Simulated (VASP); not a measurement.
# AlRu in VASP: single point with PBE

Aim: the single point of AlRu with PBE.

All numbers are computed with VASP 6.6.1; they aren't measurements. Logs are shortened: lines on timing, memory, paths and dates and some standing lists are left out, and cuts for length are marked.

**1. The cell of the first run**

The cell holds a slab with vacuum, 12 atoms: a = 4.248 Å, b = 5.202 Å, c = 20.131 Å, α = 90.00°, β = 90.00°, γ = 90.00°.

**2. Single point, PBE**

Contents of INCAR:

```
SYSTEM = AlRu
PREC = Accurate ; ENCUT = 520
EDIFF = 1E-7 ; ISMEAR = 1
SIGMA = 0.1 ; LREAL = .FALSE.
LASPH = .TRUE. ; NELM = 100
ALGO = Normal ; ISIF = 2
LWAVE = .FALSE. ; LCHARG = .FALSE.
LDIPOL = .TRUE. ; IDIPOL = 3
DIPOL = 0.5 0.5 0.500 ; GGA = PE
NBANDS = 63
```

Contents of KPOINTS:

```
regular mesh
0
G
  10 8 1
  0 0 0
```

Contents of POSCAR:

```
AlRu
1.0
    4.2477985323      0.0000000000      0.0000000000
    0.0000000000      5.2024694442      0.0000000000
    0.0000000000      0.0000000000     20.1311820689
Ru Al
6 6
Direct
    0.0000000000     -0.0157647638      0.3558461431
    0.5000000000      0.6906849933      0.4037958339
    0.0000000000      0.3299761305      0.4712652859
    0.5000000000      0.0033572145      0.5287347108
    0.0000000000      0.6426484735      0.5962041419
    0.5000000000      0.3490979756      0.6441538825
    0.0000000000      0.4787668263      0.3528916144
    0.5000000000      0.1881011169      0.4077523839
    0.0000000000      0.8255903250      0.4745358952
    0.5000000000      0.5077429964      0.5254641235
    0.0000000000      0.1452323368      0.5922476162
    0.5000000000      0.8545663749      0.6471083687
```

Potentials or basis: VASP PAW PBE potentials, release 64 (Ru_pv, Al).

Run with:

```console
cat potpaw_PBE.64/Ru_pv/POTCAR potpaw_PBE.64/Al/POTCAR > POTCAR
mpirun -np 1 vasp_std > vasp.out
```

OUTCAR:

```text
SYSTEM = AlRu
   PREC = Accurate
   ENCUT = 520
   EDIFF = 1E-7
   ISMEAR = 1
   LREAL = .FALSE.
   LASPH = .TRUE.
   NELM = 100
   ISIF = 2
   GGA = PE

 ion  position               nearest neighbor table
   1  0.000  0.984  0.356-   9 2.53   7 2.57   8 2.59   8 2.59   7 2.63   2 2.79   2 2.79   3 2.94

   2  0.500  0.691  0.404-   8 2.59   7 2.60   7 2.60   8 2.62  10 2.63   9 2.65   9 2.65   1 2.79
                             1 2.79   4 3.00   3 3.14   3 3.14
   3  0.000  0.330  0.471-   7 2.51  10 2.56  10 2.56   9 2.58   8 2.59   8 2.59  11 2.62   9 2.62
                             1 2.94   4 2.96   4 2.96   5 3.00   2 3.14   2 3.14
   4  0.500  0.003  0.529-  12 2.51   9 2.56   9 2.56  10 2.58  11 2.59  11 2.59   8 2.62  10 2.62
                             6 2.94   3 2.96   3 2.96   2 3.00   5 3.14   5 3.14
   5  0.000  0.643  0.596-  11 2.59  12 2.60  12 2.60  11 2.62   9 2.63  10 2.65  10 2.65   6 2.79
                             6 2.79   3 3.00   4 3.14   4 3.14
   6  0.500  0.349  0.644-  10 2.53  12 2.57  11 2.59  11 2.59  12 2.63   5 2.79   5 2.79   4 2.94

   7  0.000  0.479  0.353-   3 2.51   1 2.57   2 2.60   2 2.60   1 2.63   8 2.83   8 2.83   9 3.04

   8  0.500  0.188  0.408-   3 2.59   3 2.59   2 2.59   1 2.59   1 2.59   2 2.62   4 2.62   7 2.83
                             7 2.83  10 2.89   9 3.14   9 3.14
   9  0.000  0.826  0.475-   1 2.53   4 2.56   4 2.56   3 2.58   3 2.62   5 2.63   2 2.65   2 2.65
                            10 2.88  10 2.88  11 2.89   7 3.04   8 3.14   8 3.14
  10  0.500  0.508  0.525-   6 2.53   3 2.56   3 2.56   4 2.58   4 2.62   2 2.63   5 2.65   5 2.65
                             9 2.88   9 2.88   8 2.89  12 3.04  11 3.14  11 3.14
  11  0.000  0.145  0.592-   4 2.59   4 2.59   5 2.59   6 2.59   6 2.59   5 2.62   3 2.62  12 2.83
                            12 2.83   9 2.89  10 3.14  10 3.14
  12  0.500  0.855  0.647-   4 2.51   6 2.57   5 2.60   5 2.60   6 2.63  11 2.83  11 2.83  10 3.04

  LATTYP: Found a simple orthorhombic cell.
 ALAT       =     4.2477985323
 B/A-ratio  =     1.2247448660
 C/A-ratio  =     4.7392035935

  Lattice vectors:

 A1 = (   4.2477985323,   0.0000000000,   0.0000000000)
 A2 = (   0.0000000000,   5.2024694442,   0.0000000000)
 A3 = (   0.0000000000,   0.0000000000,  20.1311820689)

Analysis of symmetry for initial positions (statically):
=====================================================================
 Subroutine PRICEL returns:
 Original cell was already a primitive cell.

 Routine SETGRP: Setting up the symmetry group for a
 simple orthorhombic supercell.

 Subroutine GETGRP returns: Found  4 space group operations
 (whereof  2 operations were pure point group operations)
 out of a pool of  8 trial point group operations.

The static configuration has the point symmetry C_1h.
 The point group associated with its full space group is C_2h.

Analysis of symmetry for dynamics (positions and initial velocities):
=====================================================================
 Subroutine PRICEL returns:
 Original cell was already a primitive cell.

 Routine SETGRP: Setting up the symmetry group for a
 simple orthorhombic supercell.

 Subroutine GETGRP returns: Found  4 space group operations
 (whereof  2 operations were pure point group operations)
 out of a pool of  8 trial point group operations.

The dynamic configuration has the point symmetry C_1h.
 The point group associated with its full space group is C_2h.

 Subroutine INISYM returns: Found  4 space group operations
 (whereof  2 operations are pure point group operations),
 and found     1 'primitive' translations

----------------------------------------------------------------------------------------

                                     Primitive cell

  volume of cell :     444.8798

  direct lattice vectors                    reciprocal lattice vectors
     4.247798532  0.000000000  0.000000000     0.235416061  0.000000000  0.000000000
     0.000000000  5.202469444  0.000000000     0.000000000  0.192216410  0.000000000
     0.000000000  0.000000000 20.131182069     0.000000000  0.000000000  0.049674182

  length of vectors
     4.247798532  5.202469444 20.131182069     0.235416061  0.192216410  0.049674182

  position of ions in fractional coordinates (direct lattice)
     0.000000000  0.984235236  0.355846143
     0.500000000  0.690684993  0.403795834
     0.000000000  0.329976131  0.471265286
     0.500000000  0.003357214  0.528734711
     0.000000000  0.642648474  0.596204142
     0.500000000  0.349097976  0.644153882
     0.000000000  0.478766826  0.352891614
[... 44 lines left out ...]

 Found     30 irreducible k-points:

 Following reciprocal coordinates:
            Coordinates               Weight
  0.000000  0.000000  0.000000      1.000000
  0.100000  0.000000  0.000000      2.000000
  0.200000  0.000000  0.000000      2.000000
  0.300000  0.000000  0.000000      2.000000
  0.400000  0.000000  0.000000      2.000000
  0.500000  0.000000  0.000000      1.000000
[... 16 lines left out ...]
  0.400000  0.375000  0.000000      4.000000
  0.500000  0.375000  0.000000      2.000000
 [... further k-points ...]
   k-points           NKPTS =     30   k-points in BZ     NKDIM =     30   number of bands    NBANDS=     63
   number of dos      NEDOS =    301   number of ions     NIONS =     12
   total plane-waves  NPLWV = 192000
   dimension x,y,z NGX =    32 NGY =   40 NGZ =  150
   dimension x,y,z NGXF=    64 NGYF=   80 NGZF=  300
   ions per type =               6   6
   NGX,Y,Z   is equivalent  to a cutoff of  12.52, 12.78, 12.39 a.u.
   NGXF,Y,Z  is equivalent  to a cutoff of  25.05, 25.56, 24.77 a.u.
 SYSTEM =  AlRu
   PREC   = accura    normal or accurate (medium, high low for compatibility)
   ISTART =      0    job   : 0-new  1-cont  2-samecut
   ICHARG =      2    charge: 1-file 2-atom 10-const
   ISPIN  =      1    spin polarized calculation?
   LNONCOLLINEAR =      F non collinear calculations
   LSORBIT =      F    spin-orbit coupling
   LASPH  =      T    aspherical Exc in radial PAW
   ENCUT  =  520.0 eV  38.22 Ry    6.18 a.u.   7.90  9.67 37.43*2*pi/ulx,y,z
   NELM   =    100;   NELMIN=  2; NELMDL= -5     # of ELM steps
   EDIFF  = 0.1E-06   stopping-criterion for ELM
   LREAL  =      F    real-space projection
   EDIFFG = 0.1E-05   stopping-criterion for IOM
   NSW    =      0    number of steps for IOM
   IBRION =     -1    ionic relax: 0-MD 1-quasi-New 2-CG
   NFREE  =      0    steps in history (QN), initial steepest desc. (CG)
   ISIF   =      2    stress and relaxation
   ISYM   =      2    0-nonsym 1-usesym 2-fastsym
   POTIM  = 0.5000    time-step for ionic-motion
   TEBEG  =    0.0;   TEEND  =   0.0 temperature during run
   PSTRESS=    0.0 pullay stress
   NELECT =     102.0000    total number of electrons
   NUPDOWN=      -1.0000    fix difference up-down
   EMIN   =  10.00;   EMAX   =-10.00  energy-range for DOS
   EFERMI =   0.00;   METHOD = LEGACY
   ISMEAR =     1;   SIGMA  =   0.10  broadening in eV -4-tet -1-fermi 0-gaus
   EFERMI_NEDOS =   21; number of points for ismear=-14 and -15
   IALGO  =     38    algorithm
   IMIX   =      4    mixing-type and parameters
     AMIX     =   0.40;   BMIX     =  1.00
     AMIX_MAG =   1.60;   BMIX_MAG =  1.00
  volume/ion in A,a.u.               =      37.07       250.18
  Fermi-wavevector in a.u.,A,eV,Ry     =   1.001984  1.893475 13.659859  1.003971
  Thomas-Fermi vector in A             =   2.134441
   LORBIT       =      0    0 simple, 1 ext, 2 COOP (PROOUT), +10 PAW based schemes
   GGA     = PE    functional components
   LHFCALC =     F    Hartree Fock is set to
   AEXX    =    0.0000 exact exchange contribution
   IVDW    =     0    specifies the selected vdW correction
   LEPSILON=     F    determine dielectric tensor
   LRPA    =     F    only Hartree local field effects (RPA)
 non-spin polarized calculation
 Methfessel and Paxton  Order N= 1 SIGMA  =   0.10
  energy-cutoff  :      520.00
  volume of cell :      444.88
 maximum number of plane-waves:     12028
 NGX is ok and might be reduce to    32
   NGX = 15   NGY = 19   NGZ = 75

 number of electron     101.9999994 magnetization

 dipolmoment           0.000000      0.000000      0.000018 electrons x Angstroem

 Free energy of the ion-electron system (eV)
  ---------------------------------------------------
  ext. energy  EPLUGINS =         0.00000000
  ---------------------------------------------------
  free energy    TOTEN  =       -78.57493469 eV

  energy without entropy =      -78.56869641  energy(sigma->0) =      -78.57285527

 E-fermi :   1.0885     XC(G=0):  -5.6109

 val. band max:        1.0849608836   @ k =   0.0000   0.5000   0.0000
 cond. band min:       1.0976282197   @ k =   0.4000   0.5000   0.0000
 fundamental gap:      0.0126673360
 Fermi energy:         1.0885169756

 k-point     1 :       0.0000    0.0000    0.0000
  band No.  band energies     occupation
      1     -41.0263      2.00000
      2     -41.0214      2.00000
      3     -40.9872      2.00000
      4     -40.9834      2.00000
      5     -40.9354      2.00000
      6     -40.9353      2.00000
[... 1573 lines left out ...]
     62       3.8835      0.00000
     63       5.3661      0.00000

 [... further k-points ...]

------------------------ aborting loop because EDIFF is reached ----------------------------------------

 vacuum level on the upper side and lower side of the slab       (xc-potential included)        -0.089        -0.090

  FORCE on cell =-STRESS in cart. coord.  units (eV):
  Direction    XX          YY          ZZ          XY          YZ          ZX
  --------------------------------------------------------------------------------------
  -------------------------------------------------------------------------------------
  Total       -4.5351520     -6.6491725      0.0341817      0.0000000     -0.0204365      0.0000000
  in kB      -16.3327645    -23.9461368      0.1231010      0.0000000     -0.0735993      0.0000000
  external PRESSURE =     -13.3852668 kB  Pullay stress =       0.0000000 kB

 VOLUME and BASIS-vectors are now :
 -----------------------------------------------------------------------------
  energy-cutoff  :      520.00
  volume of cell :      444.88
      direct lattice vectors                 reciprocal lattice vectors
     4.247798532  0.000000000  0.000000000     0.235416061  0.000000000  0.000000000
     0.000000000  5.202469444  0.000000000     0.000000000  0.192216410  0.000000000
     0.000000000  0.000000000 20.131182069     0.000000000  0.000000000  0.049674182

 POSITION                                       TOTAL-FORCE (eV/Angst)
 -----------------------------------------------------------------------------------
      0.00000      5.12045      7.16360         0.000000     -0.007228     -0.008347
      2.12390      3.59327      8.12889         0.000000      0.006597     -0.001121
      0.00000      1.71669      9.48713         0.000000     -0.002898      0.003515
      2.12390      0.01747     10.64405         0.000000      0.002898     -0.003515
      0.00000      3.34336     12.00229         0.000000     -0.006597      0.001121
      2.12390      1.81617     12.96758         0.000000      0.007228      0.008347
      0.00000      2.49077      7.10413         0.000000      0.009426     -0.005771
      2.12390      0.97859      8.20854         0.000000     -0.005007     -0.006589
      0.00000      4.29511      9.55297         0.000000      0.003084     -0.006790
      2.12390      2.64152     10.57821         0.000000     -0.003084      0.006790
      0.00000      0.75557     11.92264         0.000000      0.005007      0.006589
      2.12390      4.44586     13.02706         0.000000     -0.009426      0.005771
 -----------------------------------------------------------------------------------
    total drift:                                0.000000     -0.001979      0.003626

  FREE ENERGIE OF THE ION-ELECTRON SYSTEM (eV)
  ---------------------------------------------------
  free  energy   TOTEN  =       -78.5749346950 eV

  energy  without entropy=      -78.5686964098  energy(sigma->0) =      -78.57285527

 vacuum level on the upper side and lower side of the slab         5.565         5.565
```

It took 12 min on 1 thread of Intel Xeon 6975P-C (Granite Rapids), shared host; peak memory 0.82 GiB.

What came out:

```
Free energy            : -78.5749 eV
Largest force          : 0.011 eV/Å
Band gap on the k mesh : zero (bands 51 and 52 overlap by 0.39 eV)
```

Forces on the atoms (eV/Å):
```
Ru   0.000 -0.007 -0.008
Ru   0.000  0.007 -0.001
Ru   0.000 -0.003  0.004
Ru   0.000  0.003 -0.004
Ru   0.000 -0.007  0.001
Ru   0.000  0.007  0.008
Al   0.000  0.009 -0.006
Al   0.000 -0.005 -0.007
Al   0.000  0.003 -0.007
Al   0.000 -0.003  0.007
Al   0.000  0.005  0.007
Al   0.000 -0.009  0.006
```
